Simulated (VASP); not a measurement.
# Al36H in VASP: further runs

Runs on Al36H. Level: PBE+D3(BJ). Tasks: single point.

Program: VASP 6.6.1. These are calculated values, not measurements. Logs are shortened: lines on timing, memory, paths and dates and some standing lists are left out, and cuts for length are marked.

## 1. The cell of the first run

The cell holds a slab with vacuum, 37 atoms: a = 5.629 Å, b = 5.629 Å, c = 35.807 Å, α = 90.00°, β = 90.00°, γ = 120.00°.

## 2. Single point, PBE+D3(BJ)

Input file INCAR:

```
SYSTEM = Al36H
ALGO = Normal ; DIPOL = 0.5 0.5 0.379
EDIFF = 1E-7 ; ENCUT = 520
GGA = PE ; IDIPOL = 3
ISIF = 2 ; ISMEAR = 0
IVDW = 12 ; LASPH = .True.
LCHARG = .False. ; LDIPOL = .True.
LREAL = Auto ; LWAVE = .False.
NBANDS = 78 ; NELM = 80
PREC = Accurate ; SIGMA = 0.1
```

Input file KPOINTS:

```
k-points
0
Gamma
  6 6 1
  0 0 0
```

Input file POSCAR:

```
Al36H
1.0
    5.6288445221      0.0000000000      0.0000000000
   -2.8144222610      4.8747223501      0.0000000000
    0.0000000000      0.0000000000     35.8073562139
Al H
36 1
Direct
    0.1666666667      0.3333333333      0.1117088895
    0.1666666667      0.8333333333      0.1117088895
    0.6666666667      0.3333333333      0.1117088895
    0.6666666667      0.8333333333      0.1117088895
    0.0000000000      0.0000000000      0.1762280837
    0.0000000000      0.5000000000      0.1762280837
    0.5000000000      0.0000000000      0.1762280837
    0.5000000000      0.5000000000      0.1762280837
    0.3333333333      0.1666666667      0.2407472780
    0.3333333333      0.6666666667      0.2407472780
    0.8333333333      0.1666666667      0.2407472780
    0.8333333333      0.6666666667      0.2407472780
    0.0000000000      0.0000000000      0.3052664723
    0.0000000000      0.5000000000      0.3052664723
    0.5000000000      0.0000000000      0.3052664723
    0.5000000000      0.5000000000      0.3052664723
    0.1666666667      0.3333333333      0.3692823671
    0.1666666667      0.8333333333      0.3692823671
    0.6666666667      0.3333333333      0.3692823671
    0.6666666667      0.8333333333      0.3692823671
    0.0000000000      0.0000000000      0.4332765596
    0.0000000000      0.5000000000      0.4332765596
    0.5000000000      0.0000000000      0.4332765596
    0.5000000000      0.5000000000      0.4332765596
    0.3333333333      0.1666666667      0.4981718464
    0.3333333333      0.6666666667      0.4981718464
    0.8333333333      0.1666666667      0.4981718464
    0.8333333333      0.6666666667      0.4981718464
    0.0000000000      0.0000000000      0.5626837009
    0.0000000000      0.5000000000      0.5626837009
    0.5000000000      0.0000000000      0.5626837009
    0.5000000000      0.5000000000      0.5626837009
    0.1666666667      0.3333333333      0.6285679423
    0.1666666667      0.8333333333      0.6285679423
    0.6666666667      0.3333333333      0.6285679423
    0.6666666667      0.8333333333      0.6285679423
    0.1666666667      0.3333333333      0.7207277762
```

Potentials or basis: VASP PAW PBE potentials, release 64 (Al, H).

Launch:

```console
cat potpaw_PBE.64/Al/POTCAR potpaw_PBE.64/H/POTCAR > POTCAR
mpirun -np 1 vasp_std > vasp.out
```

OUTCAR:

```text
SYSTEM = Al36H
   EDIFF = 1E-7
   ENCUT = 520
   GGA = PE
   ISIF = 2
   ISMEAR = 0
   IVDW = 12
   LASPH = .True.
   LREAL = Auto
   NELM = 80
   PREC = Accurate
 IVDW          = 12

 ion  position               nearest neighbor table
   1  0.167  0.333  0.112-   2 2.81   2 2.81   3 2.81   3 2.81   4 2.81   4 2.81   5 2.82   8 2.82
                             6 2.82
   2  0.167  0.833  0.112-   1 2.81   1 2.81   4 2.81   4 2.81   3 2.81   3 2.81   6 2.82   7 2.82
                             5 2.82
   3  0.667  0.333  0.112-   4 2.81   4 2.81   1 2.81   1 2.81   2 2.81   2 2.81   7 2.82   6 2.82
                             8 2.82
   4  0.667  0.833  0.112-   3 2.81   3 2.81   2 2.81   2 2.81   1 2.81   1 2.81   8 2.82   5 2.82
                             7 2.82
   5  0.000  0.000  0.176-   6 2.81   6 2.81   7 2.81   7 2.81   8 2.81   8 2.81   1 2.82   4 2.82
                             2 2.82  12 2.82   9 2.82  11 2.82
   6  0.000  0.500  0.176-   5 2.81   5 2.81   8 2.81   8 2.81   7 2.81   7 2.81   2 2.82   3 2.82
                             1 2.82  11 2.82  10 2.82  12 2.82
   7  0.500  0.000  0.176-   8 2.81   8 2.81   5 2.81   5 2.81   6 2.81   6 2.81   3 2.82   2 2.82
                             4 2.82  10 2.82  11 2.82   9 2.82
   8  0.500  0.500  0.176-   7 2.81   7 2.81   6 2.81   6 2.81   5 2.81   5 2.81   4 2.82   1 2.82
                             3 2.82   9 2.82  12 2.82  10 2.82
   9  0.333  0.167  0.241-  10 2.81  10 2.81  11 2.81  11 2.81  12 2.81  12 2.81  16 2.82   8 2.82
[... 40 lines left out ...]
                            27 2.82  33 2.86  36 2.86  34 2.86
  30  0.000  0.500  0.563-  29 2.81  29 2.81  32 2.81  32 2.81  31 2.81  31 2.81  27 2.82  26 2.82
                            28 2.82  34 2.86  35 2.86  33 2.86
  31  0.500  0.000  0.563-  32 2.81  32 2.81  29 2.81  29 2.81  30 2.81  30 2.81  26 2.82  27 2.82
                            25 2.82  35 2.86  34 2.86  36 2.86
  32  0.500  0.500  0.563-  31 2.81  31 2.81  30 2.81  30 2.81  29 2.81  29 2.81  25 2.82  28 2.82
                            26 2.82  36 2.86  33 2.86  35 2.86
  33  0.167  0.333  0.629-  34 2.81  34 2.81  35 2.81  35 2.81  36 2.81  36 2.81  29 2.86  32 2.86
                            30 2.86
  34  0.167  0.833  0.629-  33 2.81  33 2.81  36 2.81  36 2.81  35 2.81  35 2.81  30 2.86  31 2.86
                            29 2.86
  35  0.667  0.333  0.629-  36 2.81  36 2.81  33 2.81  33 2.81  34 2.81  34 2.81  31 2.86  30 2.86
                            32 2.86
  36  0.667  0.833  0.629-  35 2.81  35 2.81  34 2.81  34 2.81  33 2.81  33 2.81  32 2.86  29 2.86
                            31 2.86
  37  0.167  0.333  0.721-

  LATTYP: Found a hexagonal cell.
 ALAT       =     5.6288445221
 C/A-ratio  =     6.3614043830

  Lattice vectors:

 A1 = (   5.6288445221,   0.0000000000,   0.0000000000)
 A2 = (  -2.8144222610,   4.8747223501,   0.0000000000)
 A3 = (   0.0000000000,   0.0000000000,  35.8073562139)

Analysis of symmetry for initial positions (statically):
=====================================================================
 Subroutine PRICEL returns:
 Original cell was already a primitive cell.
[... 199 lines left out ...]
  Thomas-Fermi vector in A             =   1.891206
   LORBIT       =      0    0 simple, 1 ext, 2 COOP (PROOUT), +10 PAW based schemes
   GGA     = PE    functional components
   LHFCALC =     F    Hartree Fock is set to
   AEXX    =    0.0000 exact exchange contribution
   IVDW    =    12    specifies the selected vdW correction
   LEPSILON=     F    determine dielectric tensor
   LRPA    =     F    only Hartree local field effects (RPA)
 non-spin polarized calculation
 Gauss-broadening in eV      SIGMA  =   0.10
  energy-cutoff  :      520.00
  volume of cell :      982.52
 maximum number of plane-waves:     26569
 NGX is ok and might be reduce to    42

 dipolmoment           0.000000      0.000000     -1.090280 electrons x Angstroem

 number of electron     109.0000001 magnetization

 dipolmoment           0.000000      0.000000      0.318091 electrons x Angstroem

 Free energy of the ion-electron system (eV)
  ---------------------------------------------------
  ext. energy  EPLUGINS =         0.00000000
  ---------------------------------------------------
  free energy    TOTEN  =      -132.30229053 eV

  energy without entropy =     -132.21114972  energy(sigma->0) =     -132.25672013

 E-fermi :   2.8306     XC(G=0):  -6.6858

 val. band max:        2.8271385204   @ k =   0.1667   0.0000   0.0000
 cond. band min:       2.8715757568   @ k =   0.3333  -0.0000   0.0000
 fundamental gap:      0.0444372364
 Fermi energy:         2.8306374927

 k-point     1 :       0.0000    0.0000    0.0000
  band No.  band energies     occupation
      1      -8.4737      2.00000
      2      -8.2095      2.00000
      3      -7.8234      2.00000
      4      -7.2704      2.00000
      5      -6.5909      2.00000
      6      -5.7766      2.00000
[... 472 lines left out ...]
     65       5.4438      0.00000
     66       5.4447      0.00000
 [bands above 66 left out]

------------------------ aborting loop because EDIFF is reached ----------------------------------------

 vacuum level on the upper side and lower side of the slab       (xc-potential included)         0.930        -1.128

 Edisp (eV)  -11.25294

 E8    (eV) :    -5.1003

  FORCE on cell =-STRESS in cart. coord.  units (eV):
  Direction    XX          YY          ZZ          XY          YZ          ZX
  --------------------------------------------------------------------------------------
  -------------------------------------------------------------------------------------
  Total      -3.70387    -3.70387    -1.82417    -0.00000     0.00000     0.00000
  in kB      -6.03984    -6.03984    -2.97463    -0.00000     0.00000     0.00000
  external pressure =       -5.02 kB  Pullay stress =        0.00 kB

 VOLUME and BASIS-vectors are now :
 -----------------------------------------------------------------------------
  energy-cutoff  :      520.00
  volume of cell :      982.52
      direct lattice vectors                 reciprocal lattice vectors
     5.628844522  0.000000000  0.000000000     0.177656355  0.102569944  0.000000000
    -2.814422261  4.874722350  0.000000000     0.000000000  0.205139889  0.000000000
     0.000000000  0.000000000 35.807356214     0.000000000  0.000000000  0.027927222

 POSITION                                       TOTAL-FORCE (eV/Angst)
 -----------------------------------------------------------------------------------
      0.00000      1.62491      4.00000         0.000000     -0.000000     -0.118844
     -1.40721      4.06227      4.00000        -0.002414     -0.001394     -0.108338
      2.81442      1.62491      4.00000         0.000000      0.002787     -0.108338
      1.40721      4.06227      4.00000         0.002414     -0.001394     -0.108338
      0.00000      0.00000      6.31026         0.000000      0.035267      0.108478
     -1.40721      2.43736      6.31026         0.030542     -0.017633      0.108478
[... 29 lines left out ...]
      1.40721      4.06227     22.50736        -0.004810      0.002777      0.041375
      0.00000      1.62491     25.80736        -0.000000     -0.000000     -0.808254
 -----------------------------------------------------------------------------------
    total drift:                               -0.000000     -0.000000     -0.055367

  FREE ENERGIE OF THE ION-ELECTRON SYSTEM (eV)
  ---------------------------------------------------
  free  energy   TOTEN  =      -143.5552276225 eV

  energy  without entropy=     -143.4640868177  energy(sigma->0) =     -143.50965722

 vacuum level on the upper side and lower side of the slab         8.909         6.819
```

OSZICAR:

```text
N       E                     dE             d eps       ncg     rms          rms(c)
DAV:   1     0.301660108682E+03    0.30166E+03   -0.36175E+04  1092   0.106E+03
DAV:   2    -0.107814600789E+03   -0.40947E+03   -0.38384E+03  1346   0.172E+02
DAV:   3    -0.134745412534E+03   -0.26931E+02   -0.25686E+02  1536   0.393E+01
[... 32 lines left out ...]
DAV:  36    -0.132302288300E+03   -0.16483E-05   -0.17780E-07   960   0.102E-03    0.125E-03
DAV:  37    -0.132302289519E+03   -0.12191E-05   -0.53417E-08   864   0.584E-04    0.688E-04
DAV:  38    -0.132302290076E+03   -0.55709E-06   -0.28508E-08   752   0.451E-04    0.228E-04
DAV:  39    -0.132302290481E+03   -0.40524E-06   -0.21957E-08   768   0.347E-04    0.502E-04
DAV:  40    -0.132302290530E+03   -0.48340E-07   -0.45250E-09   676   0.201E-04
   1 F= -.14355523E+03 E0= -.14350966E+03  d E =-.911408E-01
```

stdout:

```text
POSCAR found type information on POSCAR AlH
 POSCAR found :  2 types and      37 ions
 scaLAPACK will be used
 LDA part: xc-table for (Slater+PW92), standard interpolation
 POSCAR, INCAR and KPOINTS ok, starting setup
 FFT: planning ... GRIDC
 FFT: planning ... GRID_SOFT
 FFT: planning ... GRID
 WAVECAR not read
 entering main loop
```

It took 40 min on 1 thread of Intel Xeon Platinum 8124M at 3.00GHz (Skylake/Cascade Lake), shared host; peak memory 1.1 GiB.

Results:

* Free energy: -143.5552 eV
* Largest force: 0.808 eV/Å
* Band gap on the k mesh: zero (an odd number of electrons rules out a gap without spin polarisation)
* Dispersion energy per atom: -0.304 eV

Forces in eV/Å, atoms in the order of the input:
```
Al   0.000  0.000 -0.119
Al  -0.002 -0.001 -0.108
Al   0.000  0.003 -0.108
Al   0.002 -0.001 -0.108
Al   0.000  0.035  0.108
Al   0.031 -0.018  0.108
Al   0.000  0.000  0.127
Al  -0.031 -0.018  0.108
Al  -0.017  0.010 -0.022
Al   0.000 -0.019 -0.022
Al   0.017  0.010 -0.022
Al   0.000  0.000 -0.023
Al   0.000  0.015  0.027
Al   0.013 -0.007  0.027
Al   0.000  0.000  0.004
Al  -0.013 -0.007  0.027
Al   0.000  0.000  0.023
Al  -0.003 -0.002 -0.009
Al   0.000  0.004 -0.009
Al   0.003 -0.002 -0.009
Al   0.000  0.023  0.007
Al   0.020 -0.011  0.007
Al   0.000  0.000  0.050
Al  -0.020 -0.011  0.007
Al  -0.002  0.001 -0.017
Al   0.000 -0.002 -0.017
Al   0.002  0.001 -0.017
Al   0.000  0.000  0.017
Al   0.000 -0.007  0.000
Al  -0.006  0.003  0.000
Al   0.000  0.000 -0.026
Al   0.006  0.003  0.000
Al   0.000  0.000  0.673
Al   0.005  0.003  0.041
Al   0.000 -0.006  0.041
Al  -0.005  0.003  0.041
H    0.000  0.000 -0.808
```

## 3. Single point, PBE+D3(BJ)

Input file INCAR:

```
SYSTEM = Al36H
ALGO     = Normal         ! electronic algorithm
DIPOL    = 0.5 0.5 0.379
EDIFF    = 1E-6           ! SCF threshold, eV
ENCUT    = 520            ! plane-wave cutoff, eV
GGA      = PE             ! functional
IDIPOL   = 3            
ISIF     = 2              ! what is computed and relaxed
ISMEAR   = 0              ! smearing method
IVDW     = 12             ! dispersion correction
LASPH    = .TRUE.         ! aspherical terms in the spheres
LCHARG   = .TRUE.         ! write CHGCAR
LDIPOL   = .TRUE.       
LELF     = .TRUE.         ! ELF
LREAL    = Auto         
LVACPOTAV= .TRUE.       
LVHAR    = .TRUE.       
LWAVE    = .FALSE.        ! write WAVECAR
NBANDS   = 78             ! bands
NELM     = 80             ! most SCF steps
PREC     = Accurate       ! precision mode
SIGMA    = 0.1            ! smearing width, eV
```

Input file KPOINTS:

```
k-points
0
G
  6 6 1
  0 0 0
```

POSCAR: that of step 2 with these lines changed.

```diff
@@ -44,2 +44,2 @@
     0.6666666667      0.8333333333      0.6285679423
-    0.1666666667      0.3333333333      0.7207277762
+    0.3333333333      0.6666666667      0.7207277762
```

Potentials or basis: VASP PAW PBE potentials, release 64 (Al, H).

Launch:

```console
cat potpaw_PBE.64/Al/POTCAR potpaw_PBE.64/H/POTCAR > POTCAR
mpirun -np 1 vasp_std > vasp.out
```

Wall time 34 min (1 thread of Intel Xeon Platinum 8124M at 3.00GHz (Skylake/Cascade Lake), shared host); peak memory 1.1 GiB.

It converged, with:

| Quantity | Value |
| --- | --- |
| Free energy | -143.5101 eV |
| Largest force | 0.704 eV/Å |
| Band gap on the k mesh | zero (an odd number of electrons rules out a gap without spin polarisation) |
| Dispersion energy per atom | -0.304 eV |

Forces on the atoms (eV/Å):
```
Al   0.000  0.019 -0.115
Al   0.016 -0.009 -0.115
Al   0.000  0.000 -0.111
Al  -0.016 -0.009 -0.115
Al   0.000  0.000  0.118
Al   0.027  0.016  0.114
Al   0.000 -0.031  0.114
Al  -0.027  0.016  0.114
Al   0.006  0.003 -0.021
Al   0.000  0.000 -0.027
Al  -0.006  0.003 -0.021
Al   0.000 -0.007 -0.021
Al   0.000  0.000  0.005
Al   0.023  0.013  0.028
Al   0.000 -0.027  0.028
Al  -0.023  0.013  0.028
Al   0.000  0.015  0.006
Al   0.013 -0.007  0.006
Al   0.000  0.000 -0.026
Al  -0.013 -0.007  0.006
Al   0.000  0.000  0.005
Al   0.017  0.010  0.023
Al   0.000 -0.019  0.023
Al  -0.017  0.010  0.023
Al  -0.002 -0.001  0.001
Al   0.000  0.000 -0.048
Al   0.002 -0.001  0.001
Al   0.000  0.002  0.001
Al   0.000  0.000 -0.025
Al  -0.006 -0.003  0.001
Al   0.000  0.007  0.001
Al   0.006 -0.003  0.001
Al   0.000  0.025  0.226
Al   0.022 -0.012  0.226
Al   0.000  0.000  0.029
Al  -0.022 -0.012  0.226
H    0.000  0.000 -0.704
```

Levels at points of the mesh, in eV from the Fermi level:
```
           k point  band 53  band 54  band 55  band 56  band 57  band 58
(0.00, 0.00, 0.00)    -1.27    -1.13    -0.55    -0.54    -0.54    -0.47
(0.50, 0.00, 0.00)    -0.11    -0.08    -0.04     0.28     0.43     0.44
```

The gap in the log of VASP goes by the Fermi energy; the results here count the filled bands.